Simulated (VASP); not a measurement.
Crystal: Dy3Hf.

```
CELL_PARAMETERS angstrom
4.82265 0.00000 0.00000
0.00000 4.82265 0.00000
0.00000 0.00000 4.82265
ATOMIC_POSITIONS crystal
Dy 0.00000 0.50000 0.50000
Dy 0.50000 0.50000 0.00000
Dy 0.50000 0.00000 0.50000
Hf 0.00000 0.00000 0.00000
```

The cell was generated, and may not be a known phase.

| Property | Result |
| --- | --- |
| Program | VASP 6.6.1 |
| Task | relaxation of cell and atoms |
| Functional | PBE |
| Potentials or basis | VASP PAW PBE potentials, release 64 (Dy, Hf_pv) |
| Cutoff | 690 eV |
| k mesh | 10 × 10 × 10 |
| Occupations | gaussian, width 0.1 eV |
| Spin | no spin polarisation |

At the start: pressure -1.7 GPa; volume 28.04 Å³/atom.

Problem. Where does the relaxation end?

Solution. Over 3 steps the energy falls by 7.5 meV/atom and the volume is 26.66 Å³/atom (-4.9 %); space group Pm-3m (No. 221, to 0.1 Å) before and after.

The path:
| step | energy change (eV) | largest force (eV/Å) | pressure (GPa) | volume (Å³) |
| --- | --- | --- | --- | --- |
| 1 | 0.0000 | 0.0000 | -1.68 | 112.17 |
| 2 | -0.0292 | 0.0000 | -0.27 | 107.46 |
| 3 | -0.0299 | 0.0000 | 0.00 | 106.66 |

Final structure:
```xyz
4
Lattice="4.7424 0.0000 0.0000 0.0000 4.7424 0.0000 0.0000 0.0000 4.7424" Properties=species:S:1:pos:R:3 pbc="T T T"
Dy    0.0000    2.3712    2.3712
Dy    2.3712    2.3712    0.0000
Dy    2.3712    0.0000    2.3712
Hf    0.0000    0.0000    0.0000
```

Caveat: semilocal functionals describe open f shells poorly, which spoils levels, moments and volumes.

The PBE cell relaxation behind this (4 atoms in its input) took 42 min on 4 MPI ranks of Intel Xeon 6975P-C (Granite Rapids). Launch command: `mpirun -np 4 vasp_std > vasp.out`. The host was shared with other jobs.
